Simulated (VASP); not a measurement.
# Dy5C (P1) in VASP: single point with PBE

Aim: the single point of Dy5C with PBE.

Program: VASP 6.6.1. These are calculated values, not measurements. Logs are shortened: lines on timing, memory, paths and dates and some standing lists are left out, and cuts for length are marked.

### Step 1. The cell of the first run

The typed cell holds 6 atoms: a = 5.012 Å, b = 6.260 Å, c = 6.262 Å, α = 80.72°, β = 66.41°, γ = 66.41°.

### Step 2. Single point, PBE

Input file INCAR:

```
  PREC = Accurate
  ENCUT = 600
  EDIFF = 1E-6
  ISMEAR = 0
  SIGMA = 0.2
  LREAL = False
  LASPH = True
  NELM = 200
  ALGO = Normal
  ISIF = 2
  LWAVE = False
  LCHARG = False
  GGA = PE
  NBANDS = 34
  GGA_COMPAT = False
  LMAXMIX = 6
```

Input file KPOINTS:

```
Automatic mesh
0
Gamma
  6 6 6
```

Input file POSCAR:

```
Dy5C
1.0
   -5.0124313736      0.0002353996      0.0001598539
   -2.5054500171     -4.0540709397      4.0591069562
   -2.5062331763      4.0557277823      4.0605123392
Dy C
5 1
Direct
   -0.0847329564      0.3699973391      0.7994407894
    0.0845635490      0.6299582729      0.2007521325
    0.2850456953      0.7995954555      0.6301703113
    0.7148505958      0.2004605086      0.3698081162
    0.5001001418      0.0000286069     -0.0001077142
    1.0001729746     -0.0000401831     -0.0000636352
```

Potentials or basis: VASP PAW PBE potentials, release 64 (Dy_3, C), 4f in core.

The run is started by

```bash
$ cat potpaw_PBE.64/Dy_3/POTCAR potpaw_PBE.64/C/POTCAR > POTCAR
$ mpirun -np 1 vasp_std > vasp.out
```

OUTCAR:

```text
PREC = Accurate
   ENCUT = 600
   EDIFF = 1E-6
   ISMEAR = 0
   LREAL = False
   LASPH = True
   NELM = 200
   ISIF = 2
   GGA = PE

 ion  position               nearest neighbor table
   1  0.915  0.370  0.799-   6 2.41   4 3.41   3 3.41   5 3.48   5 3.48   3 3.65   3 3.65   4 3.65
                             4 3.65   2 3.72   2 3.72   2 3.74   5 3.79
   2  0.085  0.630  0.201-   6 2.41   4 3.41   3 3.41   5 3.48   5 3.48   4 3.64   4 3.65   3 3.65
                             3 3.65   1 3.72   1 3.72   1 3.74   5 3.79
   3  0.285  0.800  0.630-   6 2.41   1 3.41   2 3.41   5 3.48   5 3.48   1 3.65   1 3.65   2 3.65
                             2 3.65   4 3.71   4 3.71   4 3.75   5 3.79
   4  0.715  0.200  0.370-   6 2.42   1 3.41   2 3.41   5 3.48   5 3.48   2 3.64   2 3.65   1 3.65
                             1 3.65   3 3.71   3 3.71   3 3.75   5 3.79
   5  0.500  0.000  1.000-   6 2.51   6 2.51   1 3.48   1 3.48   3 3.48   2 3.48   2 3.48   4 3.48
                             3 3.48   4 3.48   4 3.79   3 3.79   1 3.79   2 3.79
   6  0.000  1.000  1.000-   1 2.41   2 2.41   3 2.41   4 2.42   5 2.51   5 2.51

  LATTYP: Found a triclinic cell.
 ALAT       =     6.2621490061
 B/A-ratio  =     1.2965931651
 C/A-ratio  =     0.8004331064
 COS(alpha) =     0.0000602468
 COS(beta)  =     0.4001626664
 COS(gamma) =     0.6485462609

  Lattice vectors:

 A1 = (   2.5061981973,   4.0554923827,   4.0603524853)
 A2 = (   0.0007481802,   0.0014214430,   8.1194594415)
 A3 = (   5.0124313736,  -0.0002353996,  -0.0001598539)

Analysis of symmetry for initial positions (statically):
=====================================================================
 Subroutine PRICEL returns:
 Original cell was already a primitive cell.

 Routine SETGRP: Setting up the symmetry group for a
 triclinic supercell.

 Subroutine GETGRP returns: Found  1 space group operations
 (whereof  1 operations were pure point group operations)
 out of a pool of  2 trial point group operations.

The static configuration has the point symmetry C_1 .

Analysis of symmetry for dynamics (positions and initial velocities):
=====================================================================
 Subroutine PRICEL returns:
 Original cell was already a primitive cell.

 Routine SETGRP: Setting up the symmetry group for a
 triclinic supercell.

 Subroutine GETGRP returns: Found  1 space group operations
 (whereof  1 operations were pure point group operations)
 out of a pool of  2 trial point group operations.

The dynamic configuration has the point symmetry C_1 .

 Subroutine INISYM returns: Found  1 space group operations
 (whereof  1 operations are pure point group operations),
 and found     1 'primitive' translations
[... 103 lines left out ...]
   EDIFF  = 0.1E-05   stopping-criterion for ELM
   LREAL  =      F    real-space projection
   EDIFFG = 0.1E-04   stopping-criterion for IOM
   NSW    =      0    number of steps for IOM
   IBRION =     -1    ionic relax: 0-MD 1-quasi-New 2-CG
   NFREE  =      0    steps in history (QN), initial steepest desc. (CG)
   ISIF   =      2    stress and relaxation
   ISYM   =      2    0-nonsym 1-usesym 2-fastsym
   POTIM  = 0.5000    time-step for ionic-motion
   TEBEG  =    0.0;   TEEND  =   0.0 temperature during run
   PSTRESS=    0.0 pullay stress
   NELECT =      49.0000    total number of electrons
   NUPDOWN=      -1.0000    fix difference up-down
   EMIN   =  10.00;   EMAX   =-10.00  energy-range for DOS
   EFERMI =   0.00;   METHOD = LEGACY
   ISMEAR =     0;   SIGMA  =   0.20  broadening in eV -4-tet -1-fermi 0-gaus
   EFERMI_NEDOS =   21; number of points for ismear=-14 and -15
   IALGO  =     38    algorithm
   IMIX   =      4    mixing-type and parameters
     AMIX     =   0.40;   BMIX     =  1.00
     AMIX_MAG =   1.60;   BMIX_MAG =  1.00
  volume/ion in A,a.u.               =      27.50       185.61
  Fermi-wavevector in a.u.,A,eV,Ry     =   1.092165  2.063893 16.229366  1.192825
  Thomas-Fermi vector in A             =   2.228425
   LORBIT       =      0    0 simple, 1 ext, 2 COOP (PROOUT), +10 PAW based schemes
   GGA     = PE    functional components
   LHFCALC =     F    Hartree Fock is set to
   AEXX    =    0.0000 exact exchange contribution
   IVDW    =     0    specifies the selected vdW correction
   LEPSILON=     F    determine dielectric tensor
   LRPA    =     F    only Hartree local field effects (RPA)
 non-spin polarized calculation
 Gauss-broadening in eV      SIGMA  =   0.20
  energy-cutoff  :      600.00
  volume of cell :      165.03
 maximum number of plane-waves:      5550
   NGX = 21   NGY = 25   NGZ = 25

 number of electron      48.9999999 magnetization

 Free energy of the ion-electron system (eV)
  ---------------------------------------------------
  ext. energy  EPLUGINS =         0.00000000
  ---------------------------------------------------
  free energy    TOTEN  =       -32.47035305 eV

  energy without entropy =      -32.32801099  energy(sigma->0) =      -32.39918202

 E-fermi :   3.1345     XC(G=0):  -9.8956

 val. band max:        3.1142675939   @ k =   0.5000   0.1667   0.5000
 cond. band min:       3.1576451096   @ k =  -0.3333   0.5000   0.3333
 fundamental gap:      0.0433775157
 Fermi energy:         3.1344944169

 k-point     1 :       0.0000    0.0000    0.0000
  band No.  band energies     occupation
      1     -20.2204      2.00000
      2     -20.1753      2.00000
      3     -20.1205      2.00000
      4     -20.1202      2.00000
      5     -20.0105      2.00000
      6     -20.0069      2.00000
[... 877 lines left out ...]
     33       5.3954      0.00000
     34       5.8656      0.00000

 [... further k-points ...]
[... 5 lines left out ...]
  --------------------------------------------------------------------------------------
  -------------------------------------------------------------------------------------
  Total        0.4285888      0.4893095      0.4441800      0.0029219      0.0015824     -0.0034357
  in kB        4.1609813      4.7504920      4.3123492      0.0283670      0.0153632     -0.0333562
  external PRESSURE =       4.4079408 kB  Pullay stress =       0.0000000 kB

 VOLUME and BASIS-vectors are now :
 -----------------------------------------------------------------------------
  energy-cutoff  :      600.00
  volume of cell :      165.03
      direct lattice vectors                 reciprocal lattice vectors
    -5.012431374  0.000235400  0.000159854    -0.199507905  0.000002074 -0.123142525
    -2.505450017 -4.054070940  4.059106956    -0.000001863 -0.123328970  0.123182499
    -2.506233176  4.055727782  4.060512339     0.000009717  0.123286284  0.123139324

 POSITION                                       TOTAL-FORCE (eV/Angst)
 -----------------------------------------------------------------------------------
     -7.51831      1.74253      4.74814        -0.000061     -0.032581      0.009407
     -2.50533     -1.73968      3.37224        -0.001501      0.027744     -0.009465
     -5.01147     -0.68575      5.80450        -0.001293     -0.008774     -0.030518
     -5.01221      0.68733      2.31542        -0.000015      0.009411      0.028250
     -5.01275      4.05529      4.06027         0.001612      0.002497      0.000773
     -5.01229      0.00156      8.11920         0.001259      0.001703      0.001552
 -----------------------------------------------------------------------------------
    total drift:                                0.000003      0.000020      0.000018

  FREE ENERGIE OF THE ION-ELECTRON SYSTEM (eV)
  ---------------------------------------------------
  free  energy   TOTEN  =       -32.4703530527 eV

  energy  without entropy=      -32.3280109882  energy(sigma->0) =      -32.39918202
```

Run time: 16 min. Hardware: 1 thread of AMD EPYC 7R43 (Zen 3), shared host; peak memory 0.68 GiB.

What came out:

| Quantity | Value |
| --- | --- |
| Free energy | -32.4704 eV |
| Pressure | 0.4 GPa |
| Largest force | 0.034 eV/Å |
| Band gap on the k mesh | zero (an odd number of electrons rules out a gap without spin polarisation) |

Forces in eV/Å, atoms in the order of the input:
```
Dy   0.000 -0.033  0.009
Dy  -0.002  0.028 -0.009
Dy  -0.001 -0.009 -0.031
Dy   0.000  0.009  0.028
Dy   0.002  0.002  0.001
C    0.001  0.002  0.002
```

Caveat: spin-orbit coupling is left out, which moves the levels of the heavy elements; the 4f electrons are frozen in the core, so they carry no moment and show no levels.

The gap in the log of VASP goes by the Fermi energy; the results here count the filled bands.